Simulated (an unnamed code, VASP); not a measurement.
# One calculation of Ti, two programs

```
Ti
1.0
     2.86480    0.00000    0.00000
    -1.43240    2.48099    0.00000
     0.00000    0.00000    4.53429
Ti
2
Direct
  0.33333 0.66667 0.25000
  0.66667 0.33333 0.75000
```

Change from the starting cell: mode 4 frozen in at +0.000 Å, equal normal strain along x, y and z -0.0250.

Alike in both runs: task single point; functional PBE; k mesh 18 × 18 × 10; occupations gaussian, width 0.15 eV; no spin polarisation.

|  | VASP | unnamed code |
| --- | --- | --- |
| version | VASP 6.6.1 | unnamed code |
| potentials or method | VASP PAW PBE potentials, release 64 (Ti_sv) | scalar-relativistic, plane waves, PAW |
| plane-wave cutoff (eV) | 520 | 520 |
| valence electrons in the cell | 24 | 24 |

|  | VASP | unnamed code | unnamed code less VASP |
| --- | --- | --- | --- |
| gap on the k mesh at the Fermi level (eV) | none | none | - |
| pressure (GPa) | 9.1 | 9.8 | +0.65 |
| traceless stress, the component that is largest in VASP (GPa) | 0.15 | 0.15 | 0.000 |

A gap of «none» marks a metal or a gap that the smearing closes. With one functional, cell and mesh, what is left measures potentials, basis and numerics.

Time and hardware:

- unnamed code: 12 s of wall time on 1 thread of an Arm Neoverse N1, started by `dft run input.yaml --threads 1 --pin off --max-ram 2048MiB --backend cpu --events-out ev --progress --plain --runs-dir out`.

Each time is that of a single run on a shared host, so it is rough. A time includes anything else that the run computed. The unnamed code was a development build.
